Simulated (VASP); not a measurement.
# W (Fm-3m) in VASP: notebook

W is run at these levels: PBE; tasks: single point, relaxation of cell and atoms.

Program: VASP 6.6.1. These are calculated values, not measurements. Logs are shortened: lines on timing, memory, paths and dates and some standing lists are left out, and cuts for length are marked.

**1. The cell of the first run**

Symmetry: Fm-3m, No. 225, cubic system. The conventional cell has a = 4.038 Å, b = 4.038 Å, c = 4.038 Å, α = 90.00°, β = 90.00°, γ = 90.00°. Within 3.8 Å of W (site symmetry m-3m) lie 12 W at 2.86 Å.

This isn't the form of W at room conditions, which is bcc.

**2. Single point, PBE**

INCAR reads:

```
PREC = Accurate
ENCUT = 500
EDIFF = 1E-6
ISMEAR = -1
SIGMA = 0.1
LREAL = F
LASPH = T
NELM = 120
ALGO = Normal
ISIF = 2
LWAVE = F
LCHARG = F
GGA = PE
NBANDS = 13
GGA_COMPAT = F
```

KPOINTS reads:

```
regular mesh
0
Gamma
  18 18 18
```

POSCAR reads:

```
W
1.0
    0.0000000000      2.0188796853      2.0188796853
    2.0188796853      0.0000000000      2.0188796853
    2.0188796853      2.0188796853      0.0000000000
W
1
Direct
    0.0000000000      0.0000000000      0.0000000000
```

Potentials or basis: VASP PAW PBE potentials, release 64 (W_sv).

Run with:

```bash
cat potpaw_PBE.64/W_sv/POTCAR > POTCAR
mpirun -np 1 vasp_std > vasp.out
```

OUTCAR:

```text
PREC = Accurate
   ENCUT = 500
   EDIFF = 1E-6
   ISMEAR = -1
   LREAL = F
   LASPH = T
   NELM = 120
   ISIF = 2
   GGA = PE

 ion  position               nearest neighbor table
   1  0.000  0.000  0.000-

  LATTYP: Found a face centered cubic cell.
 ALAT       =     4.0377593706

  Lattice vectors:

 A1 = (   0.0000000000,   2.0188796853,   2.0188796853)
 A2 = (   2.0188796853,   0.0000000000,   2.0188796853)
 A3 = (   2.0188796853,   2.0188796853,   0.0000000000)

Analysis of symmetry for initial positions (statically):
=====================================================================
 Subroutine PRICEL returns:
 Original cell was already a primitive cell.

 Routine SETGRP: Setting up the symmetry group for a
 face centered cubic supercell.

 Subroutine GETGRP returns: Found 48 space group operations
 (whereof 48 operations were pure point group operations)
 out of a pool of 48 trial point group operations.

The static configuration has the point symmetry O_h .

Analysis of symmetry for dynamics (positions and initial velocities):
=====================================================================
 Subroutine PRICEL returns:
 Original cell was already a primitive cell.

 Routine SETGRP: Setting up the symmetry group for a
 face centered cubic supercell.

 Subroutine GETGRP returns: Found 48 space group operations
 (whereof 48 operations were pure point group operations)
 out of a pool of 48 trial point group operations.

The dynamic configuration has the point symmetry O_h .

 Subroutine INISYM returns: Found 48 space group operations
 (whereof 48 operations are pure point group operations),
 and found     1 'primitive' translations

----------------------------------------------------------------------------------------

                                     Primitive cell

  volume of cell :      16.4574

  direct lattice vectors                    reciprocal lattice vectors
     0.000000000  2.018879685  2.018879685    -0.247662109  0.247662109  0.247662109
     2.018879685  0.000000000  2.018879685     0.247662109 -0.247662109  0.247662109
     2.018879685  2.018879685  0.000000000     0.247662109  0.247662109 -0.247662109

  length of vectors
     2.855127032  2.855127032  2.855127032     0.428963355  0.428963355  0.428963355

  position of ions in fractional coordinates (direct lattice)
     0.000000000  0.000000000  0.000000000

  ion indices of the primitive-cell ions
   primitive index   ion index
                 1           1

----------------------------------------------------------------------------------------

 KPOINTS: regular mesh

Automatic generation of k-mesh.
 Grid dimensions read from file:
 generate k-points for:   18   18   18

 Generating k-lattice:

  Cartesian coordinates                     Fractional coordinates (reciprocal lattice)
    -0.013759006  0.013759006  0.013759006     0.055555556  0.000000000  0.000000000
     0.013759006 -0.013759006  0.013759006     0.000000000  0.055555556  0.000000000
     0.013759006  0.013759006 -0.013759006     0.000000000  0.000000000  0.055555556

  Length of vectors
     0.023831298  0.023831298  0.023831298

  Shift w.r.t. Gamma in fractional coordinates (k-lattice)
     0.000000000  0.000000000  0.000000000

 Subroutine IBZKPT returns following result:
 ===========================================

 Found    195 irreducible k-points:

 Following reciprocal coordinates:
            Coordinates               Weight
  0.000000  0.000000  0.000000      1.000000
  0.055556  0.000000  0.000000      8.000000
  0.111111  0.000000  0.000000      8.000000
  0.166667  0.000000  0.000000      8.000000
  0.222222  0.000000  0.000000      8.000000
  0.277778  0.000000  0.000000      8.000000
[... 16 lines left out ...]
 -0.277778  0.055556  0.000000     24.000000
 -0.222222  0.055556  0.000000     24.000000
 [... further k-points ...]
   k-points           NKPTS =    195   k-points in BZ     NKDIM =    195   number of bands    NBANDS=     13
   number of dos      NEDOS =    301   number of ions     NIONS =      1
   total plane-waves  NPLWV =  13824
   dimension x,y,z NGX =    24 NGY =   24 NGZ =   24
   dimension x,y,z NGXF=    48 NGYF=   48 NGZF=   48
   ions per type =               1
   NGX,Y,Z   is equivalent  to a cutoff of  13.97, 13.97, 13.97 a.u.
   NGXF,Y,Z  is equivalent  to a cutoff of  27.95, 27.95, 27.95 a.u.
 SYSTEM =  unknown system
   PREC   = accura    normal or accurate (medium, high low for compatibility)
   ISTART =      0    job   : 0-new  1-cont  2-samecut
   ICHARG =      2    charge: 1-file 2-atom 10-const
   ISPIN  =      1    spin polarized calculation?
   LNONCOLLINEAR =      F non collinear calculations
   LSORBIT =      F    spin-orbit coupling
   LASPH  =      T    aspherical Exc in radial PAW
   ENCUT  =  500.0 eV  36.75 Ry    6.06 a.u.   5.21  5.21  5.21*2*pi/ulx,y,z
   NELM   =    120;   NELMIN=  2; NELMDL= -5     # of ELM steps
   EDIFF  = 0.1E-05   stopping-criterion for ELM
   LREAL  =      F    real-space projection
   EDIFFG = 0.1E-04   stopping-criterion for IOM
   NSW    =      0    number of steps for IOM
   IBRION =     -1    ionic relax: 0-MD 1-quasi-New 2-CG
   NFREE  =      0    steps in history (QN), initial steepest desc. (CG)
   ISIF   =      2    stress and relaxation
   ISYM   =      2    0-nonsym 1-usesym 2-fastsym
   POTIM  = 0.5000    time-step for ionic-motion
   TEBEG  =    0.0;   TEEND  =   0.0 temperature during run
   PSTRESS=    0.0 pullay stress
   NELECT =      14.0000    total number of electrons
   NUPDOWN=      -1.0000    fix difference up-down
   EMIN   =  10.00;   EMAX   =-10.00  energy-range for DOS
   EFERMI =   0.00;   METHOD = LEGACY
   ISMEAR =    -1;   SIGMA  =   0.10  broadening in eV -4-tet -1-fermi 0-gaus
   EFERMI_NEDOS =   21; number of points for ismear=-14 and -15
   IALGO  =     38    algorithm
   IMIX   =      4    mixing-type and parameters
     AMIX     =   0.40;   BMIX     =  1.00
     AMIX_MAG =   1.60;   BMIX_MAG =  1.00
  volume/ion in A,a.u.               =      16.46       111.06
  Fermi-wavevector in a.u.,A,eV,Ry     =   1.551186  2.931316 32.738019  2.406176
  Thomas-Fermi vector in A             =   2.655741
   LORBIT       =      0    0 simple, 1 ext, 2 COOP (PROOUT), +10 PAW based schemes
   GGA     = PE    functional components
   LHFCALC =     F    Hartree Fock is set to
   AEXX    =    0.0000 exact exchange contribution
   IVDW    =     0    specifies the selected vdW correction
   LEPSILON=     F    determine dielectric tensor
   LRPA    =     F    only Hartree local field effects (RPA)
 non-spin polarized calculation
  energy-cutoff  :      500.00
  volume of cell :       16.46
 maximum number of plane-waves:       444
 NGX is ok and might be reduce to    24

 number of electron      14.0000002 magnetization

 Free energy of the ion-electron system (eV)
  ---------------------------------------------------
  ext. energy  EPLUGINS =         0.00000000
  ---------------------------------------------------
  free energy    TOTEN  =       -12.49263589 eV

  energy without entropy =      -12.45282844  energy(sigma->0) =      -12.47273216

 E-fermi :  10.4614     XC(G=0): -13.4198

 val. band max:       10.4595349044   @ k =   0.3889   0.1111   0.0000
 cond. band min:      10.4750185279   @ k =   0.2222   0.0556   0.0000
 fundamental gap:      0.0154836235
 Fermi energy:        10.4614369815

 k-point     1 :       0.0000    0.0000    0.0000
  band No.  band energies     occupation
      1     -63.2264      2.00000
      2     -26.8610      2.00000
      3     -26.8610      2.00000
      4     -26.8610      2.00000
      5       1.4728      2.00000
      6       9.8973      1.99293
      7       9.8973      1.99293
      8       9.8973      1.99293
      9      13.0105      0.00000
     10      13.0105      0.00000
     11      23.2326      0.00000
     12      28.4385      0.00000
     13      28.4385      0.00000

 k-point     2 :       0.0556    0.0000    0.0000
  band No.  band energies     occupation
      1     -63.2233      2.00000
      2     -26.8977      2.00000
      3     -26.8657      2.00000
      4     -26.8657      2.00000
      5       1.6084      2.00000
      6       9.7910      1.99755
      7       9.9611      1.98666
      8       9.9611      1.98666
      9      12.9513      0.00000
     10      12.9513      0.00000
     11      23.5068      0.00000
     12      27.8206      0.00000
     13      28.6930      0.00000

 k-point     3 :       0.1111    0.0000    0.0000
  band No.  band energies     occupation
      1     -63.2142      2.00000
      2     -27.0022      2.00000
      3     -26.8791      2.00000
      4     -26.8791      2.00000
      5       2.0007      2.00000
      6       9.5165      1.99984
      7      10.1277      1.93135
      8      10.1277      1.93135
      9      12.8177      0.00000
     10      12.8177      0.00000
     11      24.2427      0.00000
     12      26.6611      0.00000
     13      29.4307      0.00000
[... 305 lines left out ...]
 k-point    23 :      -0.2778    0.0556    0.0000
  band No.  band energies     occupation
      1     -63.1573      2.00000
      2     -27.6069      2.00000
      3     -26.9991      2.00000
      4     -26.9485      2.00000
      5       4.3337      2.00000
      6       8.9071      2.00000
      7      10.1118      1.94115
      8      10.2799      1.72008
      9      13.0918      0.00000
     10      14.1607      0.00000
     11      22.9596      0.00000
     12      26.9430      0.00000
     13      31.7933      0.00000

 k-point    24 :      -0.2222    0.0556    0.0000
  band No.  band energies     occupation
      1     -63.1751      2.00000
      2     -27.4184      2.00000
      3     -26.9718      2.00000
      4     -26.9214      2.00000
      5       3.6811      2.00000
      6       8.8030      2.00000
      7      10.3063      1.65024
      8      10.4552      1.03134
      9      12.5286      0.00000
     10      13.5527      0.00000
     11      23.8624      0.00000
     12      27.2404      0.00000
     13      31.4815      0.00000

 [... further k-points ...]

------------------------ aborting loop because EDIFF is reached ----------------------------------------

  FORCE on cell =-STRESS in cart. coord.  units (eV):
  Direction    XX          YY          ZZ          XY          YZ          ZX
  --------------------------------------------------------------------------------------
  -------------------------------------------------------------------------------------
  Total        0.0482602      0.0482602      0.0482602     -0.0000000      0.0000000      0.0000000
  in kB        4.6982715      4.6982715      4.6982715     -0.0000000      0.0000000      0.0000000
  external PRESSURE =       4.6982715 kB  Pullay stress =       0.0000000 kB

 VOLUME and BASIS-vectors are now :
 -----------------------------------------------------------------------------
  energy-cutoff  :      500.00
  volume of cell :       16.46
      direct lattice vectors                 reciprocal lattice vectors
     0.000000000  2.018879685  2.018879685    -0.247662109  0.247662109  0.247662109
     2.018879685  0.000000000  2.018879685     0.247662109 -0.247662109  0.247662109
     2.018879685  2.018879685  0.000000000     0.247662109  0.247662109 -0.247662109

 POSITION                                       TOTAL-FORCE (eV/Angst)
 -----------------------------------------------------------------------------------
      0.00000      0.00000      0.00000        -0.000000      0.000000     -0.000000
 -----------------------------------------------------------------------------------
    total drift:                                0.000000      0.000000      0.000000

  FREE ENERGIE OF THE ION-ELECTRON SYSTEM (eV)
  ---------------------------------------------------
  free  energy   TOTEN  =       -12.4926358874 eV

  energy  without entropy=      -12.4528284372  energy(sigma->0) =      -12.47273216
```

It took 22 s on 1 thread of Intel Xeon 8481C, shared host; peak memory 0.17 GiB.

What came out:

```
Free energy            : -12.4926 eV
Pressure               : 0.5 GPa
Band gap on the k mesh : zero (bands 7 and 8 overlap by 3.58 eV)
```

Caveat: spin-orbit coupling is left out, which moves the levels of the heavy elements.

**3. Relaxation of cell and atoms, PBE**

This run uses another cell than the first one, of 16.14 Å³/atom.

INCAR reads:

```
PREC = Accurate ; ENCUT = 500
EDIFF = 1E-7 ; ISMEAR = -1
SIGMA = 0.1 ; LREAL = F
LASPH = T ; NELM = 120
ALGO = Normal ; ISIF = 3
LWAVE = F ; LCHARG = F
GGA = PE ; IBRION = 2
NSW = 60 ; EDIFFG = -0.005
GGA_COMPAT = F ; NELMIN = 4
```

KPOINTS is that of step 2.

POSCAR reads:

```
W
1.0
    0.0000000000      2.0060235071      2.0060235071
    2.0060235071      0.0000000000      2.0060235071
    2.0060235071      2.0060235071      0.0000000000
W
1
Direct
    0.0000000000      0.0000000000      0.0000000000
```

Potentials or basis: VASP PAW PBE potentials, release 64 (W_sv).

Run with:

```bash
cat potpaw_PBE.64/W_sv/POTCAR > POTCAR
mpirun -np 1 vasp_std > vasp.out
```

Run time: 48 s. Hardware: 1 thread of Intel Xeon 8481C, shared host; peak memory 0.17 GiB.

Results (log left out):

```
Free energy                           : -12.4925 eV
Relaxed volume                        : 16.48 Å³/atom
Relaxed cell                          : a = 2.857 Å, b = 2.857 Å, c = 2.857 Å, α = 60.00°, β = 60.00°, γ = 60.00°
Space group after relaxing (to 0.1 Å) : Fm-3m (No. 225)
Energy gained by relaxing             : 6.4 meV/atom
Ionic steps                           : 4
Pressure after relaxing               : 0.0 GPa
Band gap on the k mesh                : zero (bands 7 and 8 overlap by 3.57 eV)
```

The path:
```csv
step,energy change (eV),largest force (eV/Å),pressure (GPa),volume (Å³)
1,0.0000,0.0000,6.19,16.15
2,0.0586,0.0000,-16.88,17.65
3,-0.0064,0.0000,-0.16,16.49
4,-0.0064,0.0000,-0.01,16.48
```

Final structure:
```cif
data_structure
_symmetry_space_group_name_H-M 'P 1'
_symmetry_Int_Tables_number 1
_cell_length_a 2.8567
_cell_length_b 2.8567
_cell_length_c 2.8567
_cell_angle_alpha 60.000
_cell_angle_beta 60.000
_cell_angle_gamma 60.000
_cell_volume 16.48
loop_
_atom_site_label
_atom_site_type_symbol
_atom_site_fract_x
_atom_site_fract_y
_atom_site_fract_z
_atom_site_occupancy
W1 W 0.00000 0.00000 0.00000 1
```

Levels at points of the mesh, in eV from the Fermi level:
| k point | band 5 | band 6 | band 7 | band 8 | band 9 | band 10 |
| --- | --- | --- | --- | --- | --- | --- |
| (0.00, 0.00, 0.00) | -8.98 | -0.56 | -0.56 | -0.56 | 2.54 | 2.54 |
| (0.50, 0.00, 0.00) | -5.59 | -0.78 | -0.78 | 0.61 | 5.00 | 5.00 |
| (0.50, 0.50, 0.00) | -5.46 | -4.50 | 3.01 | 4.97 | 5.73 | 5.73 |

Caveat: spin-orbit coupling is left out, which moves the levels of the heavy elements.
